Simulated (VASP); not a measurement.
# Ti (Fm-3m) in VASP: relaxation of cell and atoms with PBE

Aim: the relaxation of cell and atoms of Ti with PBE.

All numbers are computed with VASP 6.6.1; they aren't measurements. Logs are shortened: lines on timing, memory, paths and dates and some standing lists are left out, and cuts for length are marked.

**1. The cell of the first run**

Symmetry: Fm-3m, No. 225, cubic system. Conventional cell: a = 4.221 Å, b = 4.221 Å, c = 4.221 Å, α = 90.00°, β = 90.00°, γ = 90.00°. Within 3.9 Å of Ti (site symmetry m-3m) lie 12 Ti at 2.98 Å.

This isn't the form of Ti at room conditions, which is hcp.

**2. Relaxation of cell and atoms, PBE**

The input, INCAR:

```
SYSTEM = Ti
PREC = Accurate
ENCUT = 600
EDIFF = 1E-6
ISMEAR = 0
SIGMA = 0.1
LREAL = .False.
LASPH = .True.
NELM = 60
ALGO = Fast
ISIF = 3
LWAVE = .False.
LCHARG = .False.
GGA = PE
IBRION = 2
NSW = 80
EDIFFG = -0.01
```

The input, KPOINTS:

```
regular mesh
0
Gamma
  18 18 18
  0 0 0
```

The input, POSCAR:

```
Ti
1.0
    0.0000000000      2.1105960111      2.1105960111
    2.1105960111      0.0000000000      2.1105960111
    2.1105960111      2.1105960111      0.0000000000
Ti
1
Direct
    0.0000000000      0.0000000000      0.0000000000
```

Potentials or basis: VASP PAW PBE potentials, release 64 (Ti_sv).

Command:

```
cat potpaw_PBE.64/Ti_sv/POTCAR > POTCAR
mpirun -np 1 vasp_std > vasp.out
```

OUTCAR:

```text
SYSTEM = Ti
   PREC = Accurate
   ENCUT = 600
   EDIFF = 1E-6
   ISMEAR = 0
   LREAL = .False.
   LASPH = .True.
   NELM = 60
   ISIF = 3
   GGA = PE
   IBRION = 2
   NSW = 80
   EDIFFG = -0.01

 ion  position               nearest neighbor table
   1  0.000  0.000  0.000-

  LATTYP: Found a face centered cubic cell.
 ALAT       =     4.2211920222

  Lattice vectors:

 A1 = (   0.0000000000,   2.1105960111,   2.1105960111)
 A2 = (   2.1105960111,   0.0000000000,   2.1105960111)
 A3 = (   2.1105960111,   2.1105960111,   0.0000000000)

Analysis of symmetry for initial positions (statically):
=====================================================================
 Subroutine PRICEL returns:
 Original cell was already a primitive cell.

 Routine SETGRP: Setting up the symmetry group for a
 face centered cubic supercell.

 Subroutine GETGRP returns: Found 48 space group operations
 (whereof 48 operations were pure point group operations)
 out of a pool of 48 trial point group operations.

The static configuration has the point symmetry O_h .

Analysis of symmetry for dynamics (positions and initial velocities):
=====================================================================
 Subroutine PRICEL returns:
 Original cell was already a primitive cell.

 Routine SETGRP: Setting up the symmetry group for a
 face centered cubic supercell.

 Subroutine GETGRP returns: Found 48 space group operations
 (whereof 48 operations were pure point group operations)
 out of a pool of 48 trial point group operations.

The dynamic configuration has the point symmetry O_h .

 Subroutine INISYM returns: Found 48 space group operations
 (whereof 48 operations are pure point group operations),
 and found     1 'primitive' translations

----------------------------------------------------------------------------------------

                                     Primitive cell

  volume of cell :      18.8038

  direct lattice vectors                    reciprocal lattice vectors
     0.000000000  2.110596011  2.110596011    -0.236899908  0.236899908  0.236899908
     2.110596011  0.000000000  2.110596011     0.236899908 -0.236899908  0.236899908
     2.110596011  2.110596011  0.000000000     0.236899908  0.236899908 -0.236899908

  length of vectors
     2.984833504  2.984833504  2.984833504     0.410322676  0.410322676  0.410322676

  position of ions in fractional coordinates (direct lattice)
     0.000000000  0.000000000  0.000000000

  ion indices of the primitive-cell ions
   primitive index   ion index
                 1           1

----------------------------------------------------------------------------------------

 KPOINTS: regular mesh

Automatic generation of k-mesh.
 Grid dimensions read from file:
 generate k-points for:   18   18   18

 Generating k-lattice:

  Cartesian coordinates                     Fractional coordinates (reciprocal lattice)
    -0.013161106  0.013161106  0.013161106     0.055555556  0.000000000  0.000000000
     0.013161106 -0.013161106  0.013161106     0.000000000  0.055555556  0.000000000
     0.013161106  0.013161106 -0.013161106     0.000000000  0.000000000  0.055555556

  Length of vectors
     0.022795704  0.022795704  0.022795704

  Shift w.r.t. Gamma in fractional coordinates (k-lattice)
     0.000000000  0.000000000  0.000000000

 Subroutine IBZKPT returns following result:
 ===========================================

 Found    195 irreducible k-points:

 Following reciprocal coordinates:
            Coordinates               Weight
  0.000000  0.000000  0.000000      1.000000
  0.055556  0.000000  0.000000      8.000000
  0.111111  0.000000  0.000000      8.000000
  0.166667  0.000000  0.000000      8.000000
  0.222222  0.000000  0.000000      8.000000
  0.277778  0.000000  0.000000      8.000000
[... 16 lines left out ...]
 -0.277778  0.055556  0.000000     24.000000
 -0.222222  0.055556  0.000000     24.000000
 [... further k-points ...]
   k-points           NKPTS =    195   k-points in BZ     NKDIM =    195   number of bands    NBANDS=     10
   number of dos      NEDOS =    301   number of ions     NIONS =      1
   total plane-waves  NPLWV =  13824
   dimension x,y,z NGX =    24 NGY =   24 NGZ =   24
   dimension x,y,z NGXF=    48 NGYF=   48 NGZF=   48
   ions per type =               1
   NGX,Y,Z   is equivalent  to a cutoff of  13.37, 13.37, 13.37 a.u.
   NGXF,Y,Z  is equivalent  to a cutoff of  26.73, 26.73, 26.73 a.u.
 SYSTEM =  Ti
   PREC   = accura    normal or accurate (medium, high low for compatibility)
   ISTART =      0    job   : 0-new  1-cont  2-samecut
   ICHARG =      2    charge: 1-file 2-atom 10-const
   ISPIN  =      1    spin polarized calculation?
   LNONCOLLINEAR =      F non collinear calculations
   LSORBIT =      F    spin-orbit coupling
   LASPH  =      T    aspherical Exc in radial PAW
   ENCUT  =  600.0 eV  44.10 Ry    6.64 a.u.   5.96  5.96  5.96*2*pi/ulx,y,z
   NELM   =     60;   NELMIN=  2; NELMDL= -5     # of ELM steps
   EDIFF  = 0.1E-05   stopping-criterion for ELM
   LREAL  =      F    real-space projection
   EDIFFG = -.1E-01   stopping-criterion for IOM
   NSW    =     80    number of steps for IOM
   IBRION =      2    ionic relax: 0-MD 1-quasi-New 2-CG
   NFREE  =      1    steps in history (QN), initial steepest desc. (CG)
   ISIF   =      3    stress and relaxation
   ISYM   =      2    0-nonsym 1-usesym 2-fastsym
   POTIM  = 0.5000    time-step for ionic-motion
   TEBEG  =    0.0;   TEEND  =   0.0 temperature during run
   PSTRESS=    0.0 pullay stress
   NELECT =      12.0000    total number of electrons
   NUPDOWN=      -1.0000    fix difference up-down
   EMIN   =  10.00;   EMAX   =-10.00  energy-range for DOS
   EFERMI =   0.00;   METHOD = LEGACY
   ISMEAR =     0;   SIGMA  =   0.10  broadening in eV -4-tet -1-fermi 0-gaus
   EFERMI_NEDOS =   21; number of points for ismear=-14 and -15
   IALGO  =     68    algorithm
   IMIX   =      4    mixing-type and parameters
     AMIX     =   0.40;   BMIX     =  1.00
     AMIX_MAG =   1.60;   BMIX_MAG =  1.00
  volume/ion in A,a.u.               =      18.80       126.89
  Fermi-wavevector in a.u.,A,eV,Ry     =   1.409462  2.663498 27.029116  1.986584
  Thomas-Fermi vector in A             =   2.531516
   LORBIT       =      0    0 simple, 1 ext, 2 COOP (PROOUT), +10 PAW based schemes
   GGA     = PE    functional components
   LHFCALC =     F    Hartree Fock is set to
   AEXX    =    0.0000 exact exchange contribution
   IVDW    =     0    specifies the selected vdW correction
   LEPSILON=     F    determine dielectric tensor
   LRPA    =     F    only Hartree local field effects (RPA)
 conjugate gradient relaxation of ions
 non-spin polarized calculation
 RMM-DIIS sequential band-by-band and
 Gauss-broadening in eV      SIGMA  =   0.10
  energy-cutoff  :      600.00
  volume of cell :       18.80
 maximum number of plane-waves:       640
   NGX = 11   NGY = 11   NGZ = 11

--------------------------------------- Ionic step        1  -------------------------------------------

 number of electron      12.0000000 magnetization

 Free energy of the ion-electron system (eV)
  ---------------------------------------------------
  ext. energy  EPLUGINS =         0.00000000
  ---------------------------------------------------
  free energy    TOTEN  =        -7.74594861 eV

  energy without entropy =       -7.73646729  energy(sigma->0) =       -7.74120795

------------------------ aborting loop because EDIFF is reached ----------------------------------------

  FORCE on cell =-STRESS in cart. coord.  units (eV):
  Direction    XX          YY          ZZ          XY          YZ          ZX
  --------------------------------------------------------------------------------------
  -------------------------------------------------------------------------------------
  Total       -0.8885136     -0.8885136     -0.8885136     -0.0000000     -0.0000000     -0.0000000
  in kB      -75.7058333    -75.7058333    -75.7058333     -0.0000000     -0.0000000     -0.0000000
  external PRESSURE =     -75.7058333 kB  Pullay stress =       0.0000000 kB

 VOLUME and BASIS-vectors are now :
 -----------------------------------------------------------------------------
  energy-cutoff  :      600.00
  volume of cell :       18.80
      direct lattice vectors                 reciprocal lattice vectors
     0.000000000  2.110596011  2.110596011    -0.236899908  0.236899908  0.236899908
     2.110596011  0.000000000  2.110596011     0.236899908 -0.236899908  0.236899908
     2.110596011  2.110596011  0.000000000     0.236899908  0.236899908 -0.236899908
[... 36 lines left out ...]
 POSITION                                       TOTAL-FORCE (eV/Angst)
 -----------------------------------------------------------------------------------
      2.02013      2.02013      4.04025        -0.000000     -0.000000      0.000000
 -----------------------------------------------------------------------------------
    total drift:                               -0.000000     -0.000000     -0.000000

  FREE ENERGIE OF THE ION-ELECTRON SYSTEM (eV)
  ---------------------------------------------------
  free  energy   TOTEN  =        -7.7675450282 eV

  energy  without entropy=       -7.7591833490  energy(sigma->0) =       -7.76336419

--------------------------------------- Ionic step        3  -------------------------------------------

 number of electron      12.0000002 magnetization

 Free energy of the ion-electron system (eV)
  ---------------------------------------------------
  ext. energy  EPLUGINS =         0.00000000
  ---------------------------------------------------
  free energy    TOTEN  =        -7.78249609 eV

  energy without entropy =       -7.77368473  energy(sigma->0) =       -7.77809041

 E-fermi :   8.2344     XC(G=0): -11.5047

 val. band max:        8.2304559592   @ k =  -0.3889   0.3889   0.1667
 cond. band min:       8.2436053227   @ k =   0.2778   0.0000   0.0000
 fundamental gap:      0.0131493634
 Fermi energy:         8.2343700100

 k-point     1 :       0.0000    0.0000    0.0000
  band No.  band energies     occupation
      1     -48.4743      2.00000
      2     -24.3327      2.00000
      3     -24.3327      2.00000
      4     -24.3327      2.00000
      5       2.1351      2.00000
      6       9.1094      0.00000
      7       9.1094      0.00000
      8       9.1094      0.00000
      9      10.7430      0.00000
     10      10.7430      0.00000

 k-point     2 :       0.0556    0.0000    0.0000
  band No.  band energies     occupation
      1     -48.4707      2.00000
      2     -24.3536      2.00000
      3     -24.3353      2.00000
      4     -24.3353      2.00000
      5       2.2353      2.00000
      6       9.0471      0.00000
      7       9.1458      0.00000
      8       9.1458      0.00000
      9      10.7192      0.00000
     10      10.7192      0.00000
[... 274 lines left out ...]
 k-point    24 :      -0.2222    0.0556    0.0000
  band No.  band energies     occupation
      1     -48.4145      2.00000
      2     -24.6565      2.00000
      3     -24.3953      2.00000
      4     -24.3665      2.00000
      5       3.8920      2.00000
      6       8.2963      0.38120
      7       9.3407      0.00000
      8       9.4404      0.00000
      9      10.5468      0.00000
     10      11.0265      0.00000

 [... further k-points ...]

------------------------ aborting loop because EDIFF is reached ----------------------------------------

  FORCE on cell =-STRESS in cart. coord.  units (eV):
  Direction    XX          YY          ZZ          XY          YZ          ZX
  --------------------------------------------------------------------------------------
  -------------------------------------------------------------------------------------
  Total        0.0008158      0.0008158      0.0008158      0.0000000      0.0000000     -0.0000000
  in kB        0.0753524      0.0753524      0.0753524      0.0000000      0.0000000     -0.0000000
  external PRESSURE =       0.0753524 kB  Pullay stress =       0.0000000 kB

 VOLUME and BASIS-vectors are now :
 -----------------------------------------------------------------------------
  energy-cutoff  :      600.00
  volume of cell :       17.35
      direct lattice vectors                 reciprocal lattice vectors
    -0.000000000  2.054569514  2.054569514    -0.243359982  0.243359982  0.243359982
     2.054569514 -0.000000000  2.054569514     0.243359982 -0.243359982  0.243359982
     2.054569514  2.054569514  0.000000000     0.243359982  0.243359982 -0.243359982

 POSITION                                       TOTAL-FORCE (eV/Angst)
 -----------------------------------------------------------------------------------
      0.00000      0.00000      0.00000         0.000000     -0.000000     -0.000000
 -----------------------------------------------------------------------------------
    total drift:                               -0.000000      0.000000      0.000000

  FREE ENERGIE OF THE ION-ELECTRON SYSTEM (eV)
  ---------------------------------------------------
  free  energy   TOTEN  =        -7.7824960868 eV

  energy  without entropy=       -7.7736847277  energy(sigma->0) =       -7.77809041

 reached required accuracy - stopping structural energy minimisation
```

It took 2.4 min on 1 thread of Intel Xeon Platinum 8488C (Sapphire Rapids), shared host; peak memory 0.19 GiB.

What came out:

```yaml
Free_energy: -7.7825 eV
Relaxed_volume: 17.35 Å³/atom
Relaxed_cell: a = 2.906 Å, b = 2.906 Å, c = 2.906 Å, α = 60.00°, β = 60.00°, γ = 60.00°
Space_group_after_relaxing_to_0.1_Å: Fm-3m (No. 225)
Energy_gained_by_relaxing: 36.5 meV/atom
Ionic_steps: 3
Pressure_after_relaxing: 0.0 GPa
Band_gap_on_the_k_mesh: zero (bands 6 and 7 overlap by 1.31 eV)
```

The path:
```tsv
step	energy change (eV)	largest force (eV/Å)	pressure (GPa)	volume (Å³)
1	0.0000	0.0000	-7.57	18.80
2	-0.0216	0.0000	5.81	16.49
3	-0.0365	0.0000	0.01	17.35
```

Final structure:
```xyz
1
Lattice="0.0000 2.0546 2.0546 2.0546 0.0000 2.0546 2.0546 2.0546 0.0000" Properties=species:S:1:pos:R:3 pbc="T T T"
Ti    0.0000    0.0000    0.0000
```

Levels at points of the mesh, in eV from the Fermi level:
| k point | band 3 | band 4 | band 5 | band 6 | band 7 | band 8 | band 9 | band 10 |
| --- | --- | --- | --- | --- | --- | --- | --- | --- |
| (0.00, 0.00, 0.00) | -32.57 | -32.57 | -6.10 | 0.88 | 0.88 | 0.88 | 2.51 | 2.51 |
| (0.50, 0.00, 0.00) | -32.65 | -32.65 | -2.59 | 0.63 | 0.76 | 0.76 | 3.58 | 3.58 |
| (0.50, 0.50, 0.00) | -32.80 | -32.80 | -2.58 | -1.71 | 2.85 | 3.57 | 3.85 | 3.85 |
